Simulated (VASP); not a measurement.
BeCd2S3:

```
Be Cd S
1.0
     3.83477    0.00000    0.00000
     0.00000    3.83477    0.00000
     0.00000    0.00000    8.45988
Be Cd S
1 2 3
Direct
  0.50000 0.50000 0.00000
  0.50000 0.00000 0.73919
  0.00000 0.50000 0.26081
  0.50000 0.00000 0.38377
  0.00000 0.50000 0.61623
  0.00000 0.00000 0.00000
```

The cell was generated, and may not be a known phase.

```yaml
Program: VASP 6.6.1
Task: relaxation of cell and atoms
Functional: PBE
Potentials_or_basis: VASP PAW PBE potentials, release 64 (Be, Cd, S)
Cutoff: 600 eV
k_mesh: 3 × 3 × 2
Occupations: gaussian, width 0.15 eV
Spin: no spin polarisation
```

At the start: pressure -6.4 GPa; volume 20.73 Å³/atom.

Problem. Where does the relaxation end?

Solution. Over 28 steps the energy falls by 324.0 meV/atom and the volume is 24.45 Å³/atom (+17.9 %); space group P-4m2 (No. 115, to 0.1 Å) before and after.

Step by step:
| step | energy change (eV) | largest force (eV/Å) | pressure (GPa) | volume (Å³) |
| --- | --- | --- | --- | --- |
| 1 | 0.0000 | 1.1750 | -6.41 | 124.41 |
| 2 | -0.5763 | 1.0236 | 0.79 | 110.03 |
| 3 | -0.5958 | 0.9528 | 2.97 | 107.27 |
| 4 | -0.8705 | 0.6672 | 3.52 | 108.00 |
| 5 | -1.1167 | 0.1678 | 6.81 | 109.17 |
| 6 | -1.3413 | 0.2735 | 2.26 | 116.92 |
| 7 | -1.3990 | 0.3615 | -1.80 | 126.60 |
| 8 | -1.4038 | 0.3478 | -1.05 | 124.52 |
| 9 | -1.4345 | 0.3089 | -0.82 | 125.72 |
| 10 | -1.4944 | 0.2039 | 0.03 | 129.23 |
| 11 | -1.4918 | 0.1413 | 1.97 | 135.83 |
| 12 | -1.5106 | 0.1453 | 1.02 | 132.75 |
| 13 | -1.5261 | 0.1734 | -0.30 | 137.74 |
| 14 | -1.5263 | 0.1763 | -0.41 | 138.22 |
| 15 | -1.5345 | 0.1869 | -0.36 | 138.59 |
| 16 | -1.5607 | 0.2239 | -0.21 | 139.69 |
| 17 | -1.6253 | 0.3024 | 0.00 | 141.87 |
| 18 | -1.7927 | 0.3526 | -0.03 | 146.16 |
| 19 | -1.5878 | 1.1040 | -0.36 | 154.47 |
| 20 | -1.8699 | 0.2511 | -0.24 | 147.79 |
| 21 | -1.8910 | 0.3458 | -0.51 | 150.36 |
| 22 | -1.8958 | 0.2779 | -0.42 | 149.33 |
| 23 | -1.9187 | 0.1912 | -0.01 | 148.22 |
| 24 | -1.9187 | 0.1928 | -0.02 | 148.23 |
| 25 | -1.9305 | 0.1497 | -0.20 | 148.26 |
| 26 | -1.9406 | 0.0714 | -0.56 | 148.29 |
| 27 | -1.9429 | 0.0787 | 0.45 | 145.79 |
| 28 | -1.9442 | 0.0469 | 0.06 | 146.73 |

Final structure:
```
Be Cd S
1.0
     3.56785    0.00000    0.00000
     0.00000    3.56785    0.00000
     0.00000    0.00000   11.52668
Be Cd S
1 2 3
Cartesian
  1.7839 1.7839 0.0000
  1.7839 0.0000 6.8776
  0.0000 1.7839 4.6490
  1.7839 0.0000 4.0840
  0.0000 1.7839 7.4426
  0.0000 0.0000 0.0000
```

Caveat: the k points lie up to 0.59 Å⁻¹ apart in the final cell; the volume moved by over 15 % at a fixed basis, so the end points are rough; the relaxation stopped at a loose force limit of 0.08 eV/Å, so its end isn't a converged minimum.

Time and hardware: the PBE cell relaxation behind this (6 atoms in its input) took 10 min of wall time on one MPI rank of Intel Xeon 8481C. The command was `mpirun -np 1 vasp_std > vasp.out`. The host was shared with other jobs, which can slow a run.
